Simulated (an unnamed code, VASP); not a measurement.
Bi2Se3 in VASP and in the unnamed code

File INCAR:

```
ALGO = Normal ; EDIFF = 1E-7
ENCUT = 520 ; GGA = PE
ISIF = 2 ; ISMEAR = 0
KPAR = 4 ; LASPH = T
LCHARG = T ; LREAL = F
LVHAR = T ; LWAVE = F
NBANDS = 32 ; NELM = 100
PREC = Accurate ; SIGMA = 0.03
```

KPOINTS

```
k-points
0
Gamma
  12 12 12
```

File POSCAR:

```
Bi2Se3
1.0
    1.8556477548      1.2976283077      9.9148780841
   -2.1793115668      1.3860440999      9.9740406044
   -0.0852615839     -2.2630070236      9.8917521387
Bi Se
2 3
Direct
    0.4121437716      0.3941993649      0.3920060032
    0.5930842265      0.6103790199      0.5927784765
   -0.0064534674     -0.0020511093      0.0088308021
    0.2090470588      0.2149299197      0.2153364782
    0.7921784105      0.7825428049      0.7910482399
```

Input for the unnamed code:

```yaml
crystal:
  lattice:
    - [1.8556477548, 1.2976283077, 9.9148780841]
    - [-2.1793115668, 1.3860440999, 9.9740406044]
    - [-0.0852615839, -2.2630070236, 9.8917521387]
  atoms:
    - { symbol: Bi, position: [0.4121437716, 0.3941993649, 0.3920060032] }
    - { symbol: Bi, position: [0.5930842265, 0.6103790199, 0.5927784765] }
    - { symbol: Se, position: [-0.0064534674, -0.0020511093, 0.0088308021] }
    - { symbol: Se, position: [0.2090470588, 0.2149299197, 0.2153364782] }
    - { symbol: Se, position: [0.7921784105, 0.7825428049, 0.7910482399] }
basis:
  ecutwfc: 420
kpoints:
  mp_grid: { grid: [12, 12, 12] }
hamiltonian:
  xc: pbe
scf:
  occupations: { method: gaussian, width: 0.03 }
output:
  forces: true
  stress: true
  eigenvalues: true
```

Change from the starting cell: all atoms moved at random (sigma 0.03 Å a component), cell strained at random (sigma 0.05).

Alike in both runs: task single point; functional PBE; k mesh 12 × 12 × 12; occupations gaussian, width 0.03 eV; no spin polarisation.

|  | VASP | unnamed code |
| --- | --- | --- |
| version | VASP 6.6.1 | unnamed code |
| potentials or method | VASP PAW PBE potentials, release 64 (Bi_d, Se) | scalar-relativistic, plane waves, PAW |
| plane-wave cutoff (eV) | 520 | 420 |
| valence electrons in the cell | 48 | 78 |

|  | VASP | unnamed code | unnamed code less VASP |
| --- | --- | --- | --- |
| gap on the k mesh at the Fermi level (eV) | 0.38 | 0.38 | 0.000 |
| least direct gap on the mesh (eV) | 0.38 | 0.38 | 0.000 |
| pressure (GPa) | 1.9 | 1.9 | -0.02 |
| traceless stress, the component that is largest in VASP (GPa) | 2.44 | 2.44 | -0.003 |
| rms of the force components (eV/Å) | 0.242 | 0.240 | -0.0018 |

Atom by atom the forces differ by 0.006 eV/Å (rms over components). The functional is the same, so the differences come from potentials, cutoffs and numerics. VASP's potentials hold 48 valence electrons a cell and the unnamed code's 78, so a difference there can come from the potentials and not from the codes.

Neither program's run includes spin-orbit coupling.

Time and hardware:

- unnamed code: 82 s of wall time on 2 threads of an AMD EPYC 9R45 (Zen 5), started by `dft run input.yaml --threads 2 --pin off --max-ram 5120MiB --backend cpu --events-out ev --progress --plain --runs-dir out`.

Each run was timed once on a shared host, so it is rough. A run may also have computed things that aren't shown. The unnamed code was a development build. These times show the scale of the cost.
